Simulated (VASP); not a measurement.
# In2SiS (P3m1) in VASP: notebook

Runs on In2SiS. Level: PBE. Tasks: single point, relaxation of cell and atoms.

Program: VASP 6.6.1. These are calculated values, not measurements. Logs are shortened: lines on timing, memory, paths and dates and some standing lists are left out, and cuts for length are marked.

### 1 The cell of the first run

The structure is trigonal, space group P3m1 (No. 156). Conventional cell: a = 4.411 Å, b = 4.411 Å, c = 6.941 Å, α = 90.00°, β = 90.00°, γ = 120.00°. Within 3.5 Å of In (site symmetry 3m) lie 3 Si at 2.62 Å and 1 In at 2.92 Å. In (site symmetry 3m) has 3 S at 2.79 Å and 1 In at 2.92 Å within 3.7 Å. Si (site symmetry 3m) has 1 S at 2.29 Å and 3 In at 2.62 Å within 3.0 Å. S (site symmetry 3m) has 1 Si at 2.29 Å and 3 In at 2.79 Å within 3.0 Å.

The cell was generated, and may not be a known phase.

### 2 Single point, PBE

Contents of INCAR:

```
SYSTEM = In2SiS
ALGO = Normal ; EDIFF = 1E-6
ENCUT = 500 ; GGA = PE
GGA_COMPAT = .False. ; ISIF = 2
ISMEAR = 0 ; LASPH = .True.
LCHARG = .False. ; LREAL = .False.
LWAVE = .False. ; NBANDS = 26
NELM = 120 ; PREC = Accurate
SIGMA = 0.15
```

Contents of KPOINTS:

```
k-points
0
Gamma
  4 4 3
  0 0 0
```

Contents of POSCAR:

```
In2SiS
1.0
    4.4113111930      0.0000000000      0.0000000000
   -2.2056555965      3.8203075571      0.0000000000
    0.0000000000      0.0000000000      6.9414184984
In Si S
2 1 1
Direct
    0.0000000000      0.0000000000      0.6484774187
    0.0000000000      0.0000000000      0.2281113120
    0.6666666667      0.3333333333      0.7344721766
    0.6666666667      0.3333333333      0.0638140528
```

Potentials or basis: VASP PAW PBE potentials, release 64 (In_d, Si, S).

Run with:

```bash
$ cat potpaw_PBE.64/In_d/POTCAR potpaw_PBE.64/Si/POTCAR potpaw_PBE.64/S/POTCAR > POTCAR
$ mpirun -np 1 vasp_std > vasp.out
```

OUTCAR:

```text
SYSTEM = In2SiS
   EDIFF = 1E-6
   ENCUT = 500
   GGA = PE
   ISIF = 2
   ISMEAR = 0
   LASPH = .True.
   LREAL = .False.
   NELM = 120
   PREC = Accurate

 ion  position               nearest neighbor table
   1  0.000  0.000  0.648-   3 2.62   3 2.62   3 2.62   2 2.92   2 4.02
   2  0.000  0.000  0.228-   4 2.79   4 2.79   4 2.79   1 2.92   1 4.02
   3  0.667  0.333  0.734-   4 2.29   1 2.62   1 2.62   1 2.62
   4  0.667  0.333  0.064-   3 2.29   2 2.79   2 2.79   2 2.79

  LATTYP: Found a hexagonal cell.
 ALAT       =     4.4113111930
 C/A-ratio  =     1.5735499480

  Lattice vectors:

 A1 = (   4.4113111930,   0.0000000000,   0.0000000000)
 A2 = (  -2.2056555965,   3.8203075571,   0.0000000000)
 A3 = (   0.0000000000,   0.0000000000,   6.9414184984)

Analysis of symmetry for initial positions (statically):
=====================================================================
 Subroutine PRICEL returns:
 Original cell was already a primitive cell.

 Routine SETGRP: Setting up the symmetry group for a
 hexagonal supercell.

 Subroutine GETGRP returns: Found  6 space group operations
 (whereof  6 operations were pure point group operations)
 out of a pool of 24 trial point group operations.

The static configuration has the point symmetry C_3v.

Analysis of symmetry for dynamics (positions and initial velocities):
=====================================================================
 Subroutine PRICEL returns:
 Original cell was already a primitive cell.

 Routine SETGRP: Setting up the symmetry group for a
 hexagonal supercell.

 Subroutine GETGRP returns: Found  6 space group operations
 (whereof  6 operations were pure point group operations)
 out of a pool of 24 trial point group operations.

The dynamic configuration has the point symmetry C_3v.

 Subroutine INISYM returns: Found  6 space group operations
 (whereof  6 operations are pure point group operations),
 and found     1 'primitive' translations

----------------------------------------------------------------------------------------

                                     Primitive cell

  volume of cell :     116.9807

  direct lattice vectors                    reciprocal lattice vectors
     4.411311193  0.000000000  0.000000000     0.226689970  0.130879515  0.000000000
    -2.205655597  3.820307557  0.000000000     0.000000000  0.261759030  0.000000000
     0.000000000  0.000000000  6.941418498     0.000000000  0.000000000  0.144062773

  length of vectors
     4.411311193  4.411311193  6.941418498     0.261759030  0.261759030  0.144062773

  position of ions in fractional coordinates (direct lattice)
     0.000000000  0.000000000  0.648477419
     0.000000000  0.000000000  0.228111312
     0.666666667  0.333333333  0.734472177
     0.666666667  0.333333333  0.063814053

  ion indices of the primitive-cell ions
   primitive index   ion index
                 1           1
                 2           2
                 3           3
                 4           4

----------------------------------------------------------------------------------------

 KPOINTS: k-points

Automatic generation of k-mesh.
 Grid dimensions read from file:
 generate k-points for:    4    4    3

 Generating k-lattice:

  Cartesian coordinates                     Fractional coordinates (reciprocal lattice)
     0.056672492  0.032719879  0.000000000     0.250000000  0.000000000  0.000000000
     0.000000000  0.065439757  0.000000000     0.000000000  0.250000000  0.000000000
     0.000000000  0.000000000  0.048020924     0.000000000  0.000000000  0.333333333

  Length of vectors
     0.065439757  0.065439757  0.048020924

  Shift w.r.t. Gamma in fractional coordinates (k-lattice)
     0.000000000  0.000000000  0.000000000

 Subroutine IBZKPT returns following result:
 ===========================================

 Found      9 irreducible k-points:

 Following reciprocal coordinates:
            Coordinates               Weight
  0.000000  0.000000  0.000000      1.000000
  0.250000 -0.000000  0.000000      6.000000
  0.500000 -0.000000  0.000000      3.000000
  0.250000  0.250000  0.000000      6.000000
  0.000000  0.000000  0.333333      2.000000
  0.250000 -0.000000  0.333333      6.000000
  0.000000  0.250000  0.333333      6.000000
  0.500000 -0.000000  0.333333      6.000000
  0.250000  0.250000  0.333333     12.000000
   k-points           NKPTS =      9   k-points in BZ     NKDIM =      9   number of bands    NBANDS=     26
   number of dos      NEDOS =    301   number of ions     NIONS =      4
   total plane-waves  NPLWV =  55296
   dimension x,y,z NGX =    32 NGY =   32 NGZ =   54
   dimension x,y,z NGXF=    64 NGYF=   64 NGZF=  108
   ions per type =               2   1   1
   NGX,Y,Z   is equivalent  to a cutoff of  12.06, 12.06, 12.93 a.u.
   NGXF,Y,Z  is equivalent  to a cutoff of  24.12, 24.12, 25.87 a.u.
 SYSTEM =  In2SiS
   PREC   = accura    normal or accurate (medium, high low for compatibility)
   ISTART =      0    job   : 0-new  1-cont  2-samecut
   ICHARG =      2    charge: 1-file 2-atom 10-const
   ISPIN  =      1    spin polarized calculation?
   LNONCOLLINEAR =      F non collinear calculations
   LSORBIT =      F    spin-orbit coupling
   LASPH  =      T    aspherical Exc in radial PAW
   ENCUT  =  500.0 eV  36.75 Ry    6.06 a.u.   8.04  8.04 12.66*2*pi/ulx,y,z
   NELM   =    120;   NELMIN=  2; NELMDL= -5     # of ELM steps
   EDIFF  = 0.1E-05   stopping-criterion for ELM
   LREAL  =      F    real-space projection
   EDIFFG = 0.1E-04   stopping-criterion for IOM
   NSW    =      0    number of steps for IOM
   IBRION =     -1    ionic relax: 0-MD 1-quasi-New 2-CG
   NFREE  =      0    steps in history (QN), initial steepest desc. (CG)
   ISIF   =      2    stress and relaxation
   ISYM   =      2    0-nonsym 1-usesym 2-fastsym
   POTIM  = 0.5000    time-step for ionic-motion
   TEBEG  =    0.0;   TEEND  =   0.0 temperature during run
   PSTRESS=    0.0 pullay stress
   NELECT =      36.0000    total number of electrons
   NUPDOWN=      -1.0000    fix difference up-down
   EMIN   =  10.00;   EMAX   =-10.00  energy-range for DOS
   EFERMI =   0.00;   METHOD = LEGACY
   ISMEAR =     0;   SIGMA  =   0.15  broadening in eV -4-tet -1-fermi 0-gaus
   EFERMI_NEDOS =   21; number of points for ismear=-14 and -15
   IALGO  =     38    algorithm
   IMIX   =      4    mixing-type and parameters
     AMIX     =   0.40;   BMIX     =  1.00
     AMIX_MAG =   1.60;   BMIX_MAG =  1.00
  volume/ion in A,a.u.               =      29.25       197.36
  Fermi-wavevector in a.u.,A,eV,Ry     =   1.105276  2.088670 16.621367  1.221636
  Thomas-Fermi vector in A             =   2.241761
   LORBIT       =      0    0 simple, 1 ext, 2 COOP (PROOUT), +10 PAW based schemes
   GGA     = PE    functional components
   LHFCALC =     F    Hartree Fock is set to
   AEXX    =    0.0000 exact exchange contribution
   IVDW    =     0    specifies the selected vdW correction
   LEPSILON=     F    determine dielectric tensor
   LRPA    =     F    only Hartree local field effects (RPA)
 non-spin polarized calculation
 Gauss-broadening in eV      SIGMA  =   0.15
  energy-cutoff  :      500.00
  volume of cell :      116.98
 maximum number of plane-waves:      2982
   NGX = 17   NGY = 17   NGZ = 25

 number of electron      36.0000006 magnetization

 Free energy of the ion-electron system (eV)
  ---------------------------------------------------
  ext. energy  EPLUGINS =         0.00000000
  ---------------------------------------------------
  free energy    TOTEN  =       -14.76250736 eV

  energy without entropy =      -14.74665725  energy(sigma->0) =      -14.75458231

 E-fermi :   4.8216     XC(G=0):  -8.5920

 val. band max:        4.5089896544   @ k =   0.0000   0.0000   0.3333
 cond. band min:       4.8435090826   @ k =   0.0000   0.0000   0.3333
 fundamental gap:      0.3345194282
 Fermi energy:         4.8216253676

 k-point     1 :       0.0000    0.0000    0.0000
  band No.  band energies     occupation
      1     -10.4664      2.00000
      2     -10.3891      2.00000
      3     -10.3891      2.00000
      4     -10.3397      2.00000
      5     -10.3397      2.00000
      6      -9.7396      2.00000
[... 18 lines left out ...]
     25       9.4633      0.00000
     26      10.8911      0.00000

 k-point     2 :       0.2500   -0.0000    0.0000
  band No.  band energies     occupation
      1     -10.5021      2.00000
      2     -10.4241      2.00000
      3     -10.3763      2.00000
      4     -10.3483      2.00000
      5     -10.3378      2.00000
      6      -9.7341      2.00000
[... 18 lines left out ...]
     25      10.1653      0.00000
     26      10.9299      0.00000

 k-point     3 :       0.5000   -0.0000    0.0000
  band No.  band energies     occupation
      1     -10.5590      2.00000
      2     -10.4244      2.00000
      3     -10.3677      2.00000
      4     -10.3531      2.00000
      5     -10.3317      2.00000
      6      -9.7507      2.00000
[... 18 lines left out ...]
     25      11.2521      0.00000
     26      12.1786      0.00000

 k-point     4 :       0.2500    0.2500    0.0000
  band No.  band energies     occupation
      1     -10.5530      2.00000
      2     -10.4257      2.00000
      3     -10.3720      2.00000
      4     -10.3484      2.00000
      5     -10.3376      2.00000
      6      -9.7422      2.00000
[... 18 lines left out ...]
     25      10.5990      0.00000
     26      11.1794      0.00000

 k-point     5 :       0.0000    0.0000    0.3333
  band No.  band energies     occupation
      1     -10.4576      2.00000
      2     -10.3885      2.00000
      3     -10.3885      2.00000
      4     -10.3382      2.00000
      5     -10.3382      2.00000
      6      -9.7540      2.00000
[... 18 lines left out ...]
     25       8.8126      0.00000
     26      11.0023      0.00000

 k-point     6 :       0.2500   -0.0000    0.3333
  band No.  band energies     occupation
      1     -10.4976      2.00000
      2     -10.4144      2.00000
      3     -10.3754      2.00000
      4     -10.3466      2.00000
      5     -10.3366      2.00000
      6      -9.7532      2.00000
[... 18 lines left out ...]
     25      10.2371      0.00000
     26      10.3292      0.00000

 k-point     7 :       0.0000    0.2500    0.3333
  band No.  band energies     occupation
      1     -10.4975      2.00000
      2     -10.4145      2.00000
      3     -10.3754      2.00000
      4     -10.3466      2.00000
      5     -10.3366      2.00000
      6      -9.7553      2.00000
[... 18 lines left out ...]
     25      10.2770      0.00000
     26      10.7000      0.00000

 k-point     8 :       0.5000   -0.0000    0.3333
  band No.  band energies     occupation
      1     -10.5536      2.00000
      2     -10.4127      2.00000
      3     -10.3661      2.00000
      4     -10.3512      2.00000
      5     -10.3310      2.00000
      6      -9.7676      2.00000
[... 18 lines left out ...]
     25      11.1834      0.00000
     26      11.4451      0.00000

 k-point     9 :       0.2500    0.2500    0.3333
  band No.  band energies     occupation
      1     -10.5476      2.00000
      2     -10.4140      2.00000
      3     -10.3705      2.00000
      4     -10.3469      2.00000
      5     -10.3366      2.00000
      6      -9.7594      2.00000
[... 18 lines left out ...]
     25       9.7863      0.00000
     26      10.6088      0.00000

------------------------ aborting loop because EDIFF is reached ----------------------------------------

  FORCE on cell =-STRESS in cart. coord.  units (eV):
  Direction    XX          YY          ZZ          XY          YZ          ZX
  --------------------------------------------------------------------------------------
  -------------------------------------------------------------------------------------
  Total       -0.0883732     -0.0883732     -0.0402796      0.0000000      0.0000000      0.0000000
  in kB       -1.2103672     -1.2103672     -0.5516733      0.0000000      0.0000000      0.0000000
  external PRESSURE =      -0.9908026 kB  Pullay stress =       0.0000000 kB

 VOLUME and BASIS-vectors are now :
 -----------------------------------------------------------------------------
  energy-cutoff  :      500.00
  volume of cell :      116.98
      direct lattice vectors                 reciprocal lattice vectors
     4.411311193  0.000000000  0.000000000     0.226689970  0.130879515  0.000000000
    -2.205655597  3.820307557  0.000000000     0.000000000  0.261759030  0.000000000
     0.000000000  0.000000000  6.941418498     0.000000000  0.000000000  0.144062773

 POSITION                                       TOTAL-FORCE (eV/Angst)
 -----------------------------------------------------------------------------------
      0.00000      0.00000      4.50135        -0.000000      0.000000      0.036960
      0.00000      0.00000      1.58342         0.000000      0.000000     -0.008548
      2.20566      1.27344      5.09828        -0.000000     -0.000000      0.034209
      2.20566      1.27344      0.44296         0.000000      0.000000     -0.062621
 -----------------------------------------------------------------------------------
    total drift:                                0.000000     -0.000000     -0.001083

  FREE ENERGIE OF THE ION-ELECTRON SYSTEM (eV)
  ---------------------------------------------------
  free  energy   TOTEN  =       -14.7625073607 eV

  energy  without entropy=      -14.7466572549  energy(sigma->0) =      -14.75458231
```

Wall time 40 s (1 thread of Intel Xeon (Emerald Rapids), shared host); peak memory 0.22 GiB.

What came out:

```yaml
Free_energy: -14.7625 eV
Pressure: -0.1 GPa
Largest_force: 0.063 eV/Å
Band_gap_on_the_k_mesh: zero (bands 18 and 19 overlap by 0.14 eV)
```

Forces on the atoms (eV/Å):
```
In   0.000  0.000  0.037
In   0.000  0.000 -0.009
Si   0.000  0.000  0.034
S    0.000  0.000 -0.063
```

Levels at points of the mesh, in eV from the Fermi level:
```csv
k point,band 14,band 15,band 16,band 17,band 18,band 19,band 20,band 21,band 22,band 23
"(0.00, 0.00, 0.00)",-3.38,-3.38,-2.09,-0.80,0.16,0.16,0.98,2.49,2.49,2.89
"(0.50, 0.00, 0.00)",-4.87,-4.44,-3.95,-2.54,-1.05,0.32,1.93,2.31,3.11,3.39
```

Caveat: the k points lie up to 0.41 Å⁻¹ apart; semilocal functionals underestimate gaps, and a narrow one can read as zero; spin-orbit coupling is left out, which moves the levels of the heavy elements.

(Part 1 of 2 ends here.)

The gap in the log of VASP goes by the Fermi energy; the results here count the filled bands.